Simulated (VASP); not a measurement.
# Ag4Pd3 in VASP: notebook

Runs on Ag4Pd3. Level: PBE. Tasks: single point.

Everything below comes from runs of VASP 6.6.1. Logs are shortened: lines on timing, memory, paths and dates and some standing lists are left out, and cuts for length are marked.

**1. The cell of the first run**

The cell holds a slab with vacuum, 7 atoms: a = 2.814 Å, b = 2.814 Å, c = 29.037 Å, α = 90.00°, β = 90.00°, γ = 120.00°.

**2. Single point, PBE**

INCAR reads:

```
SYSTEM = Ag4Pd3
  ALGO = Normal
  DIPOL = 0.5 0.5 0.500
  EDIFF = 1E-6
  ENCUT = 400
  GGA = PE
  GGA_COMPAT = .FALSE.
  IDIPOL = 3
  ISIF = 2
  ISMEAR = -1
  LASPH = .TRUE.
  LCHARG = .FALSE.
  LDIPOL = .TRUE.
  LREAL = .FALSE.
  LWAVE = .FALSE.
  NBANDS = 46
  NELM = 120
  NELMDL = -8
  PREC = Accurate
  SIGMA = 0.05
```

KPOINTS reads:

```
k-points
0
G
  11 11 1
  0 0 0
```

POSCAR reads:

```
Ag4Pd3
1.0
    2.8140808407      0.0000000000      0.0000000000
   -1.4070404203      2.4370654964      0.0000000000
    0.0000000000      0.0000000000     29.0369724300
Ag Pd
4 3
Direct
    0.0000000000      0.0000000000      0.2582913910
    0.0000000000      0.0000000000      0.4194304637
    0.0000000000      0.0000000000      0.5805695363
    0.0000000000      0.0000000000      0.7417086090
    0.6666666700      0.3333333400      0.3388609273
    0.6666666700      0.3333333400      0.5000000000
    0.6666666700      0.3333333400      0.6611390727
```

Potentials or basis: VASP PAW PBE potentials, release 64 (Ag, Pd).

Command:

```console
cat potpaw_PBE.64/Ag/POTCAR potpaw_PBE.64/Pd/POTCAR > POTCAR
mpirun -np 1 vasp_std > vasp.out
```

OUTCAR:

```text
SYSTEM = Ag4Pd3
   EDIFF = 1E-6
   ENCUT = 400
   GGA = PE
   ISIF = 2
   ISMEAR = -1
   LASPH = .TRUE.
   LREAL = .FALSE.
   NELM = 120
   NELMDL = -8
   PREC = Accurate

 ion  position               nearest neighbor table
   1  0.000  0.000  0.258-   5 2.85   5 2.85   5 2.85
   2  0.000  0.000  0.419-   6 2.85   5 2.85   6 2.85   6 2.85   5 2.85   5 2.85
   3  0.000  0.000  0.581-   6 2.85   7 2.85   6 2.85   6 2.85   7 2.85   7 2.85
   4  0.000  0.000  0.742-   7 2.85   7 2.85   7 2.85
   5  0.667  0.333  0.339-   1 2.85   2 2.85   1 2.85   1 2.85   2 2.85   2 2.85
   6  0.667  0.333  0.500-   2 2.85   3 2.85   2 2.85   3 2.85   2 2.85   3 2.85
   7  0.667  0.333  0.661-   4 2.85   3 2.85   4 2.85   4 2.85   3 2.85   3 2.85

  LATTYP: Found a hexagonal cell.
 ALAT       =     2.8140808407
 C/A-ratio  =    10.3184570998

  Lattice vectors:

 A1 = (   2.8140808407,   0.0000000000,   0.0000000000)
 A2 = (  -1.4070404203,   2.4370654964,   0.0000000000)
 A3 = (   0.0000000000,   0.0000000000,  29.0369724300)

Analysis of symmetry for initial positions (statically):
=====================================================================
 Subroutine PRICEL returns:
 Original cell was already a primitive cell.

 Routine SETGRP: Setting up the symmetry group for a
 hexagonal supercell.

 Subroutine GETGRP returns: Found 12 space group operations
 (whereof 12 operations were pure point group operations)
 out of a pool of 24 trial point group operations.

The static configuration has the point symmetry D_3h.

Analysis of symmetry for dynamics (positions and initial velocities):
=====================================================================
 Subroutine PRICEL returns:
 Original cell was already a primitive cell.

 Routine SETGRP: Setting up the symmetry group for a
 hexagonal supercell.

 Subroutine GETGRP returns: Found 12 space group operations
 (whereof 12 operations were pure point group operations)
 out of a pool of 24 trial point group operations.

The dynamic configuration has the point symmetry D_3h.

 Subroutine INISYM returns: Found 12 space group operations
 (whereof 12 operations are pure point group operations),
 and found     1 'primitive' translations

----------------------------------------------------------------------------------------

                                     Primitive cell

  volume of cell :     199.1384

  direct lattice vectors                    reciprocal lattice vectors
     2.814080841  0.000000000  0.000000000     0.355355818  0.205164777  0.000000000
    -1.407040420  2.437065496  0.000000000     0.000000000  0.410329555  0.000000000
     0.000000000  0.000000000 29.036972430     0.000000000  0.000000000  0.034438852

  length of vectors
     2.814080841  2.814080841 29.036972430     0.410329555  0.410329555  0.034438852

  position of ions in fractional coordinates (direct lattice)
     0.000000000  0.000000000  0.258291391
     0.000000000  0.000000000  0.419430464
     0.000000000  0.000000000  0.580569536
     0.000000000  0.000000000  0.741708609
     0.666666670  0.333333340  0.338860927
     0.666666670  0.333333340  0.500000000
     0.666666670  0.333333340  0.661139073

  ion indices of the primitive-cell ions
   primitive index   ion index
                 1           1
                 2           2
                 3           3
                 4           4
                 5           5
                 6           6
                 7           7

----------------------------------------------------------------------------------------

 KPOINTS: k-points

Automatic generation of k-mesh.
 Grid dimensions read from file:
 generate k-points for:   11   11    1

 Generating k-lattice:

  Cartesian coordinates                     Fractional coordinates (reciprocal lattice)
     0.032305074  0.018651343  0.000000000     0.090909091  0.000000000  0.000000000
     0.000000000  0.037302687  0.000000000     0.000000000  0.090909091  0.000000000
     0.000000000  0.000000000  0.034438852     0.000000000  0.000000000  1.000000000

  Length of vectors
     0.037302687  0.037302687  0.034438852

  Shift w.r.t. Gamma in fractional coordinates (k-lattice)
     0.000000000  0.000000000  0.000000000

 Subroutine IBZKPT returns following result:
 ===========================================

 Found     16 irreducible k-points:

 Following reciprocal coordinates:
            Coordinates               Weight
  0.000000  0.000000  0.000000      1.000000
  0.090909  0.000000  0.000000      6.000000
  0.181818  0.000000  0.000000      6.000000
  0.272727  0.000000  0.000000      6.000000
  0.363636  0.000000  0.000000      6.000000
  0.454545  0.000000  0.000000      6.000000
[... 8 lines left out ...]
  0.272727  0.272727  0.000000      6.000000
  0.363636  0.272727  0.000000      6.000000
   k-points           NKPTS =     16   k-points in BZ     NKDIM =     16   number of bands    NBANDS=     46
   number of dos      NEDOS =    301   number of ions     NIONS =      7
   total plane-waves  NPLWV =  62208
   dimension x,y,z NGX =    18 NGY =   18 NGZ =  192
   dimension x,y,z NGXF=    36 NGYF=   36 NGZF=  384
   ions per type =               4   3
   NGX,Y,Z   is equivalent  to a cutoff of  10.63, 10.63, 10.99 a.u.
   NGXF,Y,Z  is equivalent  to a cutoff of  21.27, 21.27, 21.99 a.u.
 SYSTEM =  Ag4Pd3
   PREC   = accura    normal or accurate (medium, high low for compatibility)
   ISTART =      0    job   : 0-new  1-cont  2-samecut
   ICHARG =      2    charge: 1-file 2-atom 10-const
   ISPIN  =      1    spin polarized calculation?
   LNONCOLLINEAR =      F non collinear calculations
   LSORBIT =      F    spin-orbit coupling
   LASPH  =      T    aspherical Exc in radial PAW
   ENCUT  =  400.0 eV  29.40 Ry    5.42 a.u.   4.59  4.59 47.35*2*pi/ulx,y,z
   NELM   =    120;   NELMIN=  2; NELMDL= -8     # of ELM steps
   EDIFF  = 0.1E-05   stopping-criterion for ELM
   LREAL  =      F    real-space projection
   EDIFFG = 0.1E-04   stopping-criterion for IOM
   NSW    =      0    number of steps for IOM
   IBRION =     -1    ionic relax: 0-MD 1-quasi-New 2-CG
   NFREE  =      0    steps in history (QN), initial steepest desc. (CG)
   ISIF   =      2    stress and relaxation
   ISYM   =      2    0-nonsym 1-usesym 2-fastsym
   POTIM  = 0.5000    time-step for ionic-motion
   TEBEG  =    0.0;   TEEND  =   0.0 temperature during run
   PSTRESS=    0.0 pullay stress
   NELECT =      74.0000    total number of electrons
   NUPDOWN=      -1.0000    fix difference up-down
   EMIN   =  10.00;   EMAX   =-10.00  energy-range for DOS
   EFERMI =   0.00;   METHOD = LEGACY
   ISMEAR =    -1;   SIGMA  =   0.05  broadening in eV -4-tet -1-fermi 0-gaus
   EFERMI_NEDOS =   21; number of points for ismear=-14 and -15
   IALGO  =     38    algorithm
   IMIX   =      4    mixing-type and parameters
     AMIX     =   0.40;   BMIX     =  1.00
     AMIX_MAG =   1.60;   BMIX_MAG =  1.00
  volume/ion in A,a.u.               =      28.45       191.98
  Fermi-wavevector in a.u.,A,eV,Ry     =   1.176974  2.224159 18.847727  1.385269
  Thomas-Fermi vector in A             =   2.313329
   LORBIT       =      0    0 simple, 1 ext, 2 COOP (PROOUT), +10 PAW based schemes
   GGA     = PE    functional components
   LHFCALC =     F    Hartree Fock is set to
   AEXX    =    0.0000 exact exchange contribution
   IVDW    =     0    specifies the selected vdW correction
   LEPSILON=     F    determine dielectric tensor
   LRPA    =     F    only Hartree local field effects (RPA)
 non-spin polarized calculation
  energy-cutoff  :      400.00
  volume of cell :      199.14
 maximum number of plane-waves:      3672
   NGX =  9   NGY =  9   NGZ = 95

 dipolmoment           0.000000      0.000000     -0.000000 electrons x Angstroem

 number of electron      73.9999970 magnetization

 dipolmoment           0.000000      0.000000      0.000000 electrons x Angstroem

 Free energy of the ion-electron system (eV)
  ---------------------------------------------------
  ext. energy  EPLUGINS =         0.00000000
  ---------------------------------------------------
  free energy    TOTEN  =       -26.18910813 eV

  energy without entropy =      -26.16203327  energy(sigma->0) =      -26.17557070

 E-fermi :   2.8916     XC(G=0):  -7.6930

 val. band max:        2.8660399308   @ k =   0.2727   0.0909   0.0000
 cond. band min:       2.8947664523   @ k =   0.1818   0.1818   0.0000
 fundamental gap:      0.0287265214
 Fermi energy:         2.8916061911

 k-point     1 :       0.0000    0.0000    0.0000
  band No.  band energies     occupation
      1      -4.1117      2.00000
      2      -3.7681      2.00000
      3      -3.3395      2.00000
      4      -3.1995      2.00000
      5      -2.7226      2.00000
      6      -2.6255      2.00000
[... 38 lines left out ...]
     45       7.4821      0.00000
     46       8.3880      0.00000

 k-point     2 :       0.0909    0.0000    0.0000
  band No.  band energies     occupation
      1      -3.8661      2.00000
      2      -3.5296      2.00000
      3      -3.1108      2.00000
      4      -2.9770      2.00000
      5      -2.5819      2.00000
      6      -2.4788      2.00000
[... 38 lines left out ...]
     45       7.6943      0.00000
     46       8.5420      0.00000

 k-point     3 :       0.1818    0.0000    0.0000
  band No.  band energies     occupation
      1      -3.2159      2.00000
      2      -2.9360      2.00000
      3      -2.5980      2.00000
      4      -2.4903      2.00000
      5      -2.2833      2.00000
      6      -2.1732      2.00000
[... 626 lines left out ...]
     45      10.0660      0.00000
     46      10.3721      0.00000

 k-point    16 :       0.3636    0.2727    0.0000
  band No.  band energies     occupation
      1      -2.1334      2.00000
      2      -2.1066      2.00000
      3      -1.9784      2.00000
      4      -1.9591      2.00000
      5      -1.8497      2.00000
      6      -1.7830      2.00000
[... 38 lines left out ...]
     45       9.5816      0.00000
     46       9.8210      0.00000

------------------------ aborting loop because EDIFF is reached ----------------------------------------

 vacuum level on the upper side and lower side of the slab       (xc-potential included)        -0.144        -0.144

  FORCE on cell =-STRESS in cart. coord.  units (eV):
  Direction    XX          YY          ZZ          XY          YZ          ZX
  --------------------------------------------------------------------------------------
  -------------------------------------------------------------------------------------
  Total        1.7114626      1.7114626      1.1135931      0.0000000     -0.0000000      0.0000000
  in kB       13.7696494     13.7696494      8.9594638      0.0000000     -0.0000000      0.0000000
  external PRESSURE =      12.1662542 kB  Pullay stress =       0.0000000 kB

 VOLUME and BASIS-vectors are now :
 -----------------------------------------------------------------------------
  energy-cutoff  :      400.00
  volume of cell :      199.14
      direct lattice vectors                 reciprocal lattice vectors
     2.814080841  0.000000000  0.000000000     0.355355818  0.205164777  0.000000000
    -1.407040420  2.437065496  0.000000000     0.000000000  0.410329555  0.000000000
     0.000000000  0.000000000 29.036972430     0.000000000  0.000000000  0.034438852

 POSITION                                       TOTAL-FORCE (eV/Angst)
 -----------------------------------------------------------------------------------
      0.00000      0.00000      7.50000        -0.000000      0.000000     -0.066253
      0.00000      0.00000     12.17899         0.000000      0.000000      0.018383
      0.00000      0.00000     16.85798         0.000000      0.000000     -0.018383
      0.00000      0.00000     21.53697         0.000000      0.000000      0.066253
      1.40704      0.81236      9.83950         0.000000     -0.000000     -0.066699
      1.40704      0.81236     14.51849        -0.000000      0.000000      0.000000
      1.40704      0.81236     19.19748        -0.000000     -0.000000      0.066699
 -----------------------------------------------------------------------------------
    total drift:                               -0.000000     -0.000011      0.000000

  FREE ENERGIE OF THE ION-ELECTRON SYSTEM (eV)
  ---------------------------------------------------
  free  energy   TOTEN  =       -26.1891081327 eV

  energy  without entropy=      -26.1620332692  energy(sigma->0) =      -26.17557070

 vacuum level on the upper side and lower side of the slab         7.374         7.374
```

It took 2.9 min on 1 thread of Intel Xeon (Emerald Rapids), shared host; peak memory 0.28 GiB.

What came out:

```yaml
Free_energy: -26.1891 eV
Largest_force: 0.067 eV/Å
Band_gap_on_the_k_mesh: zero (bands 37 and 38 overlap by 5.08 eV)
```

Forces on the atoms (eV/Å):
```
Ag   0.000  0.000 -0.066
Ag   0.000  0.000  0.018
Ag   0.000  0.000 -0.018
Ag   0.000  0.000  0.066
Pd   0.000  0.000 -0.067
Pd   0.000  0.000  0.000
Pd   0.000  0.000  0.067
```

(Part 1 of 2 ends here.)

The gap in the log of VASP goes by the Fermi energy; the results here count the filled bands.